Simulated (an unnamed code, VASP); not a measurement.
**W in VASP and in the unnamed code**

```xyz
9
Lattice="3.1353 0.0000 0.0000 0.0000 3.1353 0.0000 0.0000 0.0000 28.5412" Properties=species:S:1:pos:R:3 pbc="T T T"
W     0.0000    0.0000    8.1655
W     1.5676    1.5676    9.5481
W     0.0000    0.0000   11.1537
W     1.5676    1.5676   12.7080
W     0.0000    0.0000   14.2706
W     1.5676    1.5676   15.8332
W     0.0000    0.0000   17.3875
W     1.5676    1.5676   18.9931
W     0.0000    0.0000   20.3757
```

Alike in both runs: functional LDA; k mesh 11 × 11 × 1; no spin polarisation.

The unnamed code relaxed the structure, and its values are those at the end. VASP's run is a single point on that final structure, the one shown.

```csv
,VASP,unnamed code
version,VASP 6.6.1,unnamed code
potentials or method,"VASP PAW LDA potentials, release 64 (W_sv)","plane-wave PAW, scalar-relativistic"
plane-wave cutoff (eV),520,420
occupations,"methfessel-paxton of order 1, width 0.1 eV","cold, width 0.1 eV"
valence electrons in the cell,126,126
```

|  | VASP | unnamed code | unnamed code less VASP |
| --- | --- | --- | --- |
| rms of the force components (eV/Å) | 0.039 | 0.002 | -0.0374 |
| work function, face that differs most (eV) | 4.45 | 4.46 | +0.012 |

The unnamed code warns that its potentials were made for another functional, while VASP's fit it. LDA's correlation is that of Perdew and Zunger in VASP and of Perdew and Wang (1992) in the unnamed code.

Neither program's run includes spin-orbit coupling.

Run times:

- unnamed code: 151 s of wall time on 2 threads of an Intel Xeon at 2.3 GHz, started by `dft run input.yaml --threads 2 --pin off --max-ram 4096MiB --backend cpu --events-out ev --progress --plain --runs-dir out`.

Each time is that of a single run on a host shared with other jobs, which can slow it. The unnamed code's time covers its whole relaxation, of 6 steps. The unnamed code was a development build.
